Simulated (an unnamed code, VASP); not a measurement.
# One calculation of CsI, two programs

The input INCAR:

```
PREC = Accurate ; ENCUT = 520
EDIFF = 1E-6 ; ISMEAR = 0
SIGMA = 0.02 ; LREAL = F
LASPH = T ; NELM = 100
ALGO = Normal ; ISIF = 2
LWAVE = F ; LCHARG = F
GGA = PS ; NBANDS = 15
```

KPOINTS

```
regular mesh
0
Gamma
  6 6 6
```

The input POSCAR:

```
CsI
1.0
    4.7172184320      0.0000000000      0.0000000000
    0.0000000000      4.4432164320      0.0000000000
    0.0000000000      0.0000000000      4.7172184320
Cs I
1 1
Direct
    0.0000000000      0.0000000000      0.0000000000
    0.5000000000      0.5000000000      0.5000000000
```

Input for the unnamed code:

```yaml
crystal:
  lattice:
    - [4.717218432, 0.0, 0.0]
    - [0.0, 4.443216432, 0.0]
    - [0.0, 0.0, 4.717218432]
  atoms:
    - { symbol: Cs, position: [0.0, 0.0, 0.0] }
    - { symbol: I, position: [0.5, 0.5, 0.5] }
basis:
  ecutwfc: 420
kpoints:
  mp_grid: { grid: [6, 6, 6] }
hamiltonian:
  xc: pbesol
scf:
  occupations: { method: gaussian, width: 0.02 }
output:
  forces: true
  stress: true
  eigenvalues: true
```

Alike in both runs: task single point; functional PBEsol; k mesh 6 × 6 × 6; occupations gaussian, width 0.02 eV; no spin polarisation.

```csv
,VASP,unnamed code
version,VASP 6.6.1,unnamed code
potentials or method,"VASP PAW PBE potentials, release 64 (Cs_sv, I), cutoff 520 eV","scalar-relativistic, plane waves, PAW"
valence electrons in the cell,16,26
```

|  | VASP | unnamed code | unnamed code less VASP |
| --- | --- | --- | --- |
| gap on the k mesh at the Fermi level (eV) | 3.37 | 3.38 | +0.011 |
| least direct gap on the mesh (eV) | 3.45 | 3.46 | +0.009 |
| pressure (GPa) | -0.8 | -0.8 | -0.03 |
| traceless stress, the component that is largest in VASP (GPa) | 0.69 | 0.69 | 0.000 |

VASP's potentials were made for PBE, not for PBEsol. With one functional, cell and mesh, what is left measures potentials, basis and numerics. VASP's potentials hold 16 valence electrons a cell and the unnamed code's 26, so a difference there can come from the potentials and not from the codes.

Spin-orbit coupling is off throughout.

How long it took:

- unnamed code: 5.4 s of wall time on 1 thread (processor not recorded), started by `dft run input.yaml --threads 1 --pin off --max-ram 1331MiB --backend cpu --events-out ev --progress --plain --runs-dir out`.

Each run was timed once on a host shared with other jobs, which can slow it. A time includes anything else that the run computed. The unnamed code was a development build.
